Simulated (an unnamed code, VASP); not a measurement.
**Two plane-wave programs on Te**

INCAR

```
  PREC = Accurate
  ENCUT = 520
  EDIFF = 1E-6
  ISMEAR = -1
  SIGMA = 0.05
  LREAL = False
  LASPH = True
  NELM = 150
  ALGO = Normal
  ISIF = 2
  LWAVE = False
  LCHARG = False
  MAGMOM = 0 0 0 0 0 0 0 0 0
  LORBIT = 11
  LSORBIT = True
  GGA_COMPAT = False
  LORBMOM = True
  GGA = PS
  NBANDS = 31
```

KPOINTS

```
regular mesh
0
Gamma
  5 5 4
```

Contents of POSCAR:

```
Te
1.0
    4.4540000000      0.0000000000      0.0000000000
   -2.2270000000      3.8572771485      0.0000000000
    0.0000000000      0.0000000000      5.9240000000
Te
3
Direct
    0.7310000000      0.7310000000      0.0000000000
    0.0000000000      0.2690000000      0.6666666667
    0.2690000000      0.0000000000      0.3333333333
```

File input.yaml:

```yaml
crystal:
  lattice:
    - [4.454, 0.0, 0.0]
    - [-2.227, 3.8572771485, 0.0]
    - [0.0, 0.0, 5.924]
  atoms:
    - { symbol: Te, position: [0.731, 0.731, 0.0] }
    - { symbol: Te, position: [0.0, 0.269, 0.6666666667] }
    - { symbol: Te, position: [0.269, 0.0, 0.3333333333] }
hamiltonian:
  xc: pbesol
  pseudopotentials: { kind: paw_fr }
magnetization:
  noncollinear: true
  spin_orbit: true
kpoints:
  mp_grid: { grid: [5, 5, 4] }
  band_path:
    path:
      - [[0.0, 0.0, 0.0], [0.5, 0.0, 0.0], [0.3333333333, 0.3333333333, 0.0], [0.0, 0.0, 0.0], [0.0, 0.0, 0.5], [0.5, 0.0, 0.5], [0.3333333333, 0.3333333333, 0.5], [0.0, 0.0, 0.5]]
      - [[0.5, 0.0, 0.5], [0.5, 0.0, 0.0]]
      - [[0.3333333333, 0.3333333333, 0.0], [0.3333333333, 0.3333333333, 0.5]]
    npoints: 14
scf:
  occupations: { method: fermi_dirac, width: 0.05 }
  n_extra_bands: 7
output:
  forces: true
  stress: true
  eigenvalues: true
  fatbands: true
```

Alike in both runs: functional PBEsol; k mesh 5 × 5 × 4; occupations fermi-dirac, width 0.05 eV; non-collinear spin, spin-orbit coupling.

|  | VASP | unnamed code |
| --- | --- | --- |
| version | VASP 6.6.1 | unnamed code |
| potentials or method | VASP PAW PBE potentials, release 64 (Te) | unnamed-code PAW |
| plane-wave cutoff (eV) | 520 | 420 |
| valence electrons in the cell | 18 | 48 |
| task | single point | band structure |

```tsv
	VASP	unnamed code	unnamed code less VASP
pressure (GPa)	-0.5	-0.6	-0.08
traceless stress, the component that is largest in VASP (GPa)	0.39	0.35	-0.039
rms of the force components (eV/Å)	0.083	0.069	-0.0147
```

VASP's potentials were made for PBE, not for PBEsol. Atom by atom the forces differ by 0.015 eV/Å (rms over components). VASP's potentials hold 18 valence electrons a cell and the unnamed code's 48, so a difference there can come from the potentials and not from the codes.

Cost of the runs:

- unnamed code: 78 s of wall time on 2 threads of an Intel Xeon at 2.7 GHz, started by `dft run input.yaml --threads 2 --pin off --max-ram 5632MiB --backend cpu --events-out ev --progress --plain --runs-dir out`.

Each time is that of a single run on a shared host, so it is rough. A run may also have computed things that aren't shown. The unnamed code was a development build.
